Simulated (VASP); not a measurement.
# ZrAl2N3 (P3m1) in VASP: a series of runs

The runs below take ZrAl2N3 through single point, relaxation of cell and atoms, with PBE.

All numbers are computed with VASP 6.6.1; they aren't measurements. Logs are shortened: lines on timing, memory, paths and dates and some standing lists are left out, and cuts for length are marked.

## (1) The cell of the first run

The structure is trigonal, space group P3m1 (No. 156). The conventional cell has a = 3.250 Å, b = 3.250 Å, c = 8.077 Å, α = 90.00°, β = 90.00°, γ = 120.00°. Zr (site symmetry 3m) has 4 N at 2.10 to 2.19 Å within 2.8 Å. Within 2.6 Å of Al (site symmetry 3m) lie 4 N at 1.93 to 1.95 Å. Al (site symmetry 3m) has 4 N at 1.93 to 1.96 Å within 2.6 Å. Within 2.6 Å of N (site symmetry 3m) lie 3 Al at 1.95 Å and 1 Zr at 2.19 Å. Within 2.6 Å of N (site symmetry 3m) lie 1 Al at 1.93 Å and 3 Zr at 2.10 Å. Within 2.6 Å of N (site symmetry 3m) lie 4 Al at 1.93 to 1.96 Å.

## (2) Single point, PBE

INCAR reads:

```
SYSTEM = ZrAl2N3
PREC = Accurate
ENCUT = 520
EDIFF = 1E-6
ISMEAR = 0
SIGMA = 0.1
LREAL = .False.
LASPH = .True.
NELM = 60
ALGO = Normal
ISIF = 2
LWAVE = .False.
LCHARG = .True.
GGA = PE
LELF = .True.
LVHAR = .True.
NBANDS = 26
```

KPOINTS reads:

```
regular mesh
0
Gamma
  12 12 6
  0 0 0
```

POSCAR reads:

```
ZrAl2N3
1.0
    3.2500796607      0.0000000000      0.0000000000
   -1.6250398304      2.8146515505      0.0000000000
    0.0000000000      0.0000000000      8.0772150809
Zr Al N
1 2 3
Direct
    0.3333333333      0.6666666667      0.6724898907
    0.0000000000      0.0000000000      0.0098914868
    0.6666666667      0.3333333333      0.3183809291
    0.3333333333      0.6666666667      0.9436338793
    0.6666666667      0.3333333333      0.5568937746
    0.0000000000      0.0000000000      0.2487100394
```

Potentials or basis: VASP PAW PBE potentials, release 64 (Zr_sv, Al, N).

Launch:

```bash
$ cat potpaw_PBE.64/Zr_sv/POTCAR potpaw_PBE.64/Al/POTCAR potpaw_PBE.64/N/POTCAR > POTCAR
$ mpirun -np 1 vasp_std > vasp.out
```

OUTCAR:

```text
SYSTEM = ZrAl2N3
   PREC = Accurate
   ENCUT = 520
   EDIFF = 1E-6
   ISMEAR = 0
   LREAL = .False.
   LASPH = .True.
   NELM = 60
   ISIF = 2
   GGA = PE

 ion  position               nearest neighbor table
   1  0.333  0.667  0.672-   5 2.10   5 2.10   5 2.10   4 2.19   2 3.31   2 3.31   2 3.31   3 3.42
                             3 3.42   3 3.42
   2  0.000  0.000  0.010-   6 1.93   4 1.95   4 1.95   4 1.95   3 3.12   3 3.12   3 3.12   1 3.31
                             1 3.31   1 3.31
   3  0.667  0.333  0.318-   5 1.93   6 1.96   6 1.96   6 1.96   2 3.12   2 3.12   2 3.12   1 3.42
                             1 3.42   1 3.42
   4  0.333  0.667  0.944-   2 1.95   2 1.95   2 1.95   1 2.19
   5  0.667  0.333  0.557-   3 1.93   1 2.10   1 2.10   1 2.10
   6  0.000  0.000  0.249-   2 1.93   3 1.96   3 1.96   3 1.96

  LATTYP: Found a hexagonal cell.
 ALAT       =     3.2500796607
 C/A-ratio  =     2.4852360324

  Lattice vectors:

 A1 = (   3.2500796607,   0.0000000000,   0.0000000000)
 A2 = (  -1.6250398304,   2.8146515505,   0.0000000000)
 A3 = (   0.0000000000,   0.0000000000,   8.0772150809)

Analysis of symmetry for initial positions (statically):
=====================================================================
 Subroutine PRICEL returns:
 Original cell was already a primitive cell.

 Routine SETGRP: Setting up the symmetry group for a
 hexagonal supercell.

 Subroutine GETGRP returns: Found  6 space group operations
 (whereof  6 operations were pure point group operations)
 out of a pool of 24 trial point group operations.

The static configuration has the point symmetry C_3v.

Analysis of symmetry for dynamics (positions and initial velocities):
=====================================================================
 Subroutine PRICEL returns:
 Original cell was already a primitive cell.

 Routine SETGRP: Setting up the symmetry group for a
 hexagonal supercell.

 Subroutine GETGRP returns: Found  6 space group operations
 (whereof  6 operations were pure point group operations)
 out of a pool of 24 trial point group operations.

The dynamic configuration has the point symmetry C_3v.

 Subroutine INISYM returns: Found  6 space group operations
 (whereof  6 operations are pure point group operations),
 and found     1 'primitive' translations

----------------------------------------------------------------------------------------

                                     Primitive cell

  volume of cell :      73.8891

  direct lattice vectors                    reciprocal lattice vectors
     3.250079661  0.000000000  0.000000000     0.307684766  0.177641883  0.000000000
    -1.625039830  2.814651550  0.000000000     0.000000000  0.355283765  0.000000000
     0.000000000  0.000000000  8.077215081     0.000000000  0.000000000  0.123805048

  length of vectors
     3.250079661  3.250079661  8.077215081     0.355283765  0.355283765  0.123805048

  position of ions in fractional coordinates (direct lattice)
     0.333333333  0.666666667  0.672489891
     0.000000000  0.000000000  0.009891487
     0.666666667  0.333333333  0.318380929
     0.333333333  0.666666667  0.943633879
     0.666666667  0.333333333  0.556893775
     0.000000000  0.000000000  0.248710039

  ion indices of the primitive-cell ions
   primitive index   ion index
                 1           1
                 2           2
                 3           3
                 4           4
                 5           5
                 6           6

----------------------------------------------------------------------------------------

 KPOINTS: regular mesh

Automatic generation of k-mesh.
 Grid dimensions read from file:
 generate k-points for:   12   12    6

 Generating k-lattice:

  Cartesian coordinates                     Fractional coordinates (reciprocal lattice)
     0.025640397  0.014803490  0.000000000     0.083333333 -0.000000000  0.000000000
     0.000000000  0.029606980  0.000000000     0.000000000  0.083333333  0.000000000
     0.000000000  0.000000000  0.020634175     0.000000000  0.000000000  0.166666667

  Length of vectors
     0.029606980  0.029606980  0.020634175

  Shift w.r.t. Gamma in fractional coordinates (k-lattice)
     0.000000000  0.000000000  0.000000000

 Subroutine IBZKPT returns following result:
 ===========================================

 Found    100 irreducible k-points:

 Following reciprocal coordinates:
            Coordinates               Weight
  0.000000  0.000000  0.000000      1.000000
  0.083333 -0.000000  0.000000      6.000000
  0.166667 -0.000000  0.000000      6.000000
  0.250000  0.000000  0.000000      6.000000
  0.333333  0.000000  0.000000      6.000000
  0.416667 -0.000000  0.000000      6.000000
[... 16 lines left out ...]
  0.166667 -0.000000  0.166667      6.000000
  0.000000  0.166667  0.166667      6.000000
 [... further k-points ...]
   k-points           NKPTS =    100   k-points in BZ     NKDIM =    100   number of bands    NBANDS=     26
   number of dos      NEDOS =    301   number of ions     NIONS =      6
   total plane-waves  NPLWV =  34560
   dimension x,y,z NGX =    24 NGY =   24 NGZ =   60
   dimension x,y,z NGXF=    48 NGYF=   48 NGZF=  120
   ions per type =               1   2   3
   NGX,Y,Z   is equivalent  to a cutoff of  12.28, 12.28, 12.35 a.u.
   NGXF,Y,Z  is equivalent  to a cutoff of  24.55, 24.55, 24.70 a.u.
 SYSTEM =  ZrAl2N3
   PREC   = accura    normal or accurate (medium, high low for compatibility)
   ISTART =      0    job   : 0-new  1-cont  2-samecut
   ICHARG =      2    charge: 1-file 2-atom 10-const
   ISPIN  =      1    spin polarized calculation?
   LNONCOLLINEAR =      F non collinear calculations
   LSORBIT =      F    spin-orbit coupling
   LASPH  =      T    aspherical Exc in radial PAW
   ENCUT  =  520.0 eV  38.22 Ry    6.18 a.u.   6.04  6.04 15.02*2*pi/ulx,y,z
   NELM   =     60;   NELMIN=  2; NELMDL= -5     # of ELM steps
   EDIFF  = 0.1E-05   stopping-criterion for ELM
   LREAL  =      F    real-space projection
[... 7 lines left out ...]
   TEBEG  =    0.0;   TEEND  =   0.0 temperature during run
   PSTRESS=    0.0 pullay stress
   NELECT =      33.0000    total number of electrons
   NUPDOWN=      -1.0000    fix difference up-down
   EMIN   =  10.00;   EMAX   =-10.00  energy-range for DOS
   EFERMI =   0.00;   METHOD = LEGACY
   ISMEAR =     0;   SIGMA  =   0.10  broadening in eV -4-tet -1-fermi 0-gaus
   EFERMI_NEDOS =   21; number of points for ismear=-14 and -15
   IALGO  =     38    algorithm
   IMIX   =      4    mixing-type and parameters
     AMIX     =   0.40;   BMIX     =  1.00
     AMIX_MAG =   1.60;   BMIX_MAG =  1.00
  volume/ion in A,a.u.               =      12.31        83.10
  Fermi-wavevector in a.u.,A,eV,Ry     =   1.251371  2.364748 21.305759  1.565929
  Thomas-Fermi vector in A             =   2.385321
   LORBIT       =      0    0 simple, 1 ext, 2 COOP (PROOUT), +10 PAW based schemes
   GGA     = PE    functional components
   LHFCALC =     F    Hartree Fock is set to
   AEXX    =    0.0000 exact exchange contribution
   IVDW    =     0    specifies the selected vdW correction
   LEPSILON=     F    determine dielectric tensor
   LRPA    =     F    only Hartree local field effects (RPA)
 non-spin polarized calculation
 Gauss-broadening in eV      SIGMA  =   0.10
  energy-cutoff  :      520.00
  volume of cell :       73.89
 maximum number of plane-waves:      2028
   NGX = 13   NGY = 13   NGZ = 31

 number of electron      33.0000004 magnetization

 Free energy of the ion-electron system (eV)
  ---------------------------------------------------
  ext. energy  EPLUGINS =         0.00000000
  ---------------------------------------------------
  free energy    TOTEN  =       -48.22449446 eV

  energy without entropy =      -48.20751314  energy(sigma->0) =      -48.21600380

 E-fermi :   8.4807     XC(G=0): -10.8900

 val. band max:        8.4785266595   @ k =   0.2500   0.0833   0.0000
 cond. band min:       8.4878456984   @ k =   0.3333   0.0833   0.3333
 fundamental gap:      0.0093190389
 Fermi energy:         8.4807001125

 k-point     1 :       0.0000    0.0000    0.0000
  band No.  band energies     occupation
      1     -40.7359      2.00000
      2     -19.0731      2.00000
      3     -18.5054      2.00000
      4     -18.5054      2.00000
      5      -8.2706      2.00000
      6      -7.0122      2.00000
[... 18 lines left out ...]
     25      15.8290      0.00000
     26      16.1941      0.00000

 k-point     2 :       0.0833   -0.0000    0.0000
  band No.  band energies     occupation
      1     -40.7296      2.00000
      2     -19.0637      2.00000
      3     -18.5684      2.00000
      4     -18.5183      2.00000
      5      -8.1940      2.00000
      6      -6.9626      2.00000
[... 18 lines left out ...]
     25      15.4693      0.00000
     26      16.3479      0.00000

 k-point     3 :       0.1667   -0.0000    0.0000
  band No.  band energies     occupation
      1     -40.7123      2.00000
      2     -19.0412      2.00000
      3     -18.7329      2.00000
      4     -18.5534      2.00000
      5      -7.9741      2.00000
      6      -6.8238      2.00000
[... 18 lines left out ...]
     25      15.2640      0.00000
     26      16.4749      0.00000

 k-point     4 :       0.2500    0.0000    0.0000
  band No.  band energies     occupation
      1     -40.6885      2.00000
      2     -19.0535      2.00000
      3     -18.9055      2.00000
      4     -18.6008      2.00000
      5      -7.6406      2.00000
      6      -6.6293      2.00000
[... 18 lines left out ...]
     25      15.2292      0.00000
     26      16.1707      0.00000
[... 496 lines left out ...]
      1     -40.7296      2.00000
      2     -19.0637      2.00000
      3     -18.5684      2.00000
      4     -18.5183      2.00000
      5      -8.1628      2.00000
      6      -7.0946      2.00000
[... 18 lines left out ...]
     25      15.4138      0.00000
     26      16.5778      0.00000

 k-point    23 :       0.1667   -0.0000    0.1667
  band No.  band energies     occupation
      1     -40.7123      2.00000
      2     -19.0413      2.00000
      3     -18.7329      2.00000
      4     -18.5534      2.00000
      5      -7.9478      2.00000
      6      -6.9314      2.00000
[... 18 lines left out ...]
     25      15.0178      0.00000
     26      16.4340      0.00000

 k-point    24 :       0.0000    0.1667    0.1667
  band No.  band energies     occupation
      1     -40.7123      2.00000
      2     -19.0413      2.00000
      3     -18.7329      2.00000
      4     -18.5534      2.00000
      5      -7.9446      2.00000
      6      -6.9449      2.00000
[... 18 lines left out ...]
     25      15.2727      0.00000
     26      16.4932      0.00000

 [... further k-points ...]
[... 5 lines left out ...]
  --------------------------------------------------------------------------------------
  -------------------------------------------------------------------------------------
  Total       -0.0403199     -0.0403199     -0.0219120      0.0000000      0.0000000     -0.0000000
  in kB       -0.8742775     -0.8742775     -0.4751297      0.0000000      0.0000000     -0.0000000
  external PRESSURE =      -0.7412282 kB  Pullay stress =       0.0000000 kB

 VOLUME and BASIS-vectors are now :
 -----------------------------------------------------------------------------
  energy-cutoff  :      520.00
  volume of cell :       73.89
      direct lattice vectors                 reciprocal lattice vectors
     3.250079661  0.000000000  0.000000000     0.307684766  0.177641883  0.000000000
    -1.625039830  2.814651550  0.000000000     0.000000000  0.355283765  0.000000000
     0.000000000  0.000000000  8.077215081     0.000000000  0.000000000  0.123805048

 POSITION                                       TOTAL-FORCE (eV/Angst)
 -----------------------------------------------------------------------------------
     -0.00000      1.87643      5.43185         0.000000      0.000000      0.013164
      0.00000      0.00000      0.07990         0.000000      0.000000      0.001338
      1.62504      0.93822      2.57163         0.000000     -0.000000      0.009794
     -0.00000      1.87643      7.62193        -0.000000      0.000000      0.018043
      1.62504      0.93822      4.49815        -0.000000      0.000000     -0.040438
      0.00000      0.00000      2.00888         0.000000     -0.000000     -0.001902
 -----------------------------------------------------------------------------------
    total drift:                                0.000000      0.000000     -0.000349

  FREE ENERGIE OF THE ION-ELECTRON SYSTEM (eV)
  ---------------------------------------------------
  free  energy   TOTEN  =       -48.2244944629 eV

  energy  without entropy=      -48.2075131420  energy(sigma->0) =      -48.21600380
```

Run time: 3 min. Hardware: 1 thread of Intel Xeon 8259CL, shared host; peak memory 0.3 GiB.

Results:

```
Free energy            : -48.2245 eV
Pressure               : -0.1 GPa
Largest force          : 0.040 eV/Å
Band gap on the k mesh : zero (an odd number of electrons rules out a gap without spin polarisation)
```

Forces on the atoms (eV/Å):
```
Zr   0.000  0.000  0.013
Al   0.000  0.000  0.001
Al   0.000  0.000  0.010
N    0.000  0.000  0.018
N    0.000  0.000 -0.040
N    0.000  0.000 -0.002
```

Caveat: an odd number of electrons without spin polarisation forces a metal; a magnetic or distorted state may lie lower.

## (3) Relaxation of cell and atoms, PBE

This run uses another cell than the first one, of 12.34 Å³/atom.

INCAR reads:

```
SYSTEM = ZrAl2N3
  ALGO = Normal
  EDIFF = 1E-7
  EDIFFG = -0.01
  ENCUT = 600
  GGA = PE
  IBRION = 2
  ISIF = 3
  ISMEAR = 0
  LASPH = .True.
  LCHARG = .False.
  LREAL = .False.
  LWAVE = .False.
  NELM = 60
  NSW = 100
  PREC = Accurate
  SIGMA = 0.1
```

KPOINTS reads:

```
k-points
0
Gamma
  12 12 6
  0 0 0
```

POSCAR reads:

```
ZrAl2N3
1.0
    3.2551487178      0.0000000000      0.0000000000
   -1.6275743589      2.8190414827      0.0000000000
    0.0000000000      0.0000000000      8.0692830311
Zr Al N
1 2 3
Direct
    0.3333333333      0.6666666667      0.6725487166
    0.0000000000      0.0000000000      0.0095256678
    0.6666666667      0.3333333333      0.3182837256
    0.3333333333      0.6666666667      0.9433976497
    0.6666666667      0.3333333333      0.5574394296
    0.0000000000      0.0000000000      0.2488048107
```

Potentials or basis: VASP PAW PBE potentials, release 64 (Zr_sv, Al, N).

Launch:

```bash
$ cat potpaw_PBE.64/Zr_sv/POTCAR potpaw_PBE.64/Al/POTCAR potpaw_PBE.64/N/POTCAR > POTCAR
$ mpirun -np 1 vasp_std > vasp.out
```

Wall time 15 min (1 thread of Intel Xeon 8259CL, shared host); peak memory 0.36 GiB.

It converged, with:

```
Free energy                           : -48.2294 eV
Relaxed volume                        : 12.30 Å³/atom
Relaxed cell                          : a = 3.248 Å, b = 3.248 Å, c = 8.077 Å, α = 90.00°, β = 90.00°, γ = 120.00°
Space group after relaxing (to 0.1 Å) : P3m1 (No. 156)
Energy gained by relaxing             : 0.2 meV/atom
Ionic steps                           : 6
Pressure after relaxing               : 0.0 GPa
Largest force after relaxing          : 0.009 eV/Å
Band gap on the k mesh                : zero (an odd number of electrons rules out a gap without spin polarisation)
```

Forces in eV/Å, atoms in the order of the input:
```
Zr   0.000  0.000  0.000
Al   0.000  0.000 -0.005
Al   0.000  0.000  0.009
N    0.000  0.000  0.000
N    0.000  0.000 -0.005
N    0.000  0.000  0.001
```

The path:
```csv
step,energy change (eV),largest force (eV/Å),pressure (GPa),volume (Å³)
1,0.0000,0.0784,-0.52,74.05
2,-0.0006,0.0559,0.50,73.62
3,-0.0008,0.0636,0.16,73.76
4,-0.0010,0.0321,0.01,73.80
5,-0.0010,0.0322,-0.02,73.81
6,-0.0011,0.0091,0.00,73.80
```

Final structure:
```
CELL_PARAMETERS angstrom
3.24813 0.00000 0.00000
-1.62406 2.81296 0.00000
0.00000 0.00000 8.07724
ATOMIC_POSITIONS crystal
Zr 0.33333 0.66667 0.67259
Al 0.00000 0.00000 0.01004
Al 0.66667 0.33333 0.31831
N 0.33333 0.66667 0.94381
N 0.66667 0.33333 0.55658
N 0.00000 0.00000 0.24866
```

Levels at points of the mesh, in eV from the Fermi level:
```tsv
k point	band 13	band 14	band 15	band 16	band 17	band 18	band 19	band 20
(0.00, 0.00, 0.00)	-3.24	-3.24	-2.96	-2.96	-0.10	2.03	2.03	2.52
(0.50, 0.00, 0.00)	-4.23	-3.94	-3.21	-3.14	-0.13	1.07	2.54	3.36
(0.00, 0.00, 0.50)	-3.29	-3.29	-2.91	-2.91	0.62	1.85	2.04	2.04
(0.50, 0.00, 0.50)	-4.08	-3.59	-3.55	-3.22	0.12	0.64	2.19	3.75
```

Caveat: an odd number of electrons without spin polarisation forces a metal; a magnetic or distorted state may lie lower.
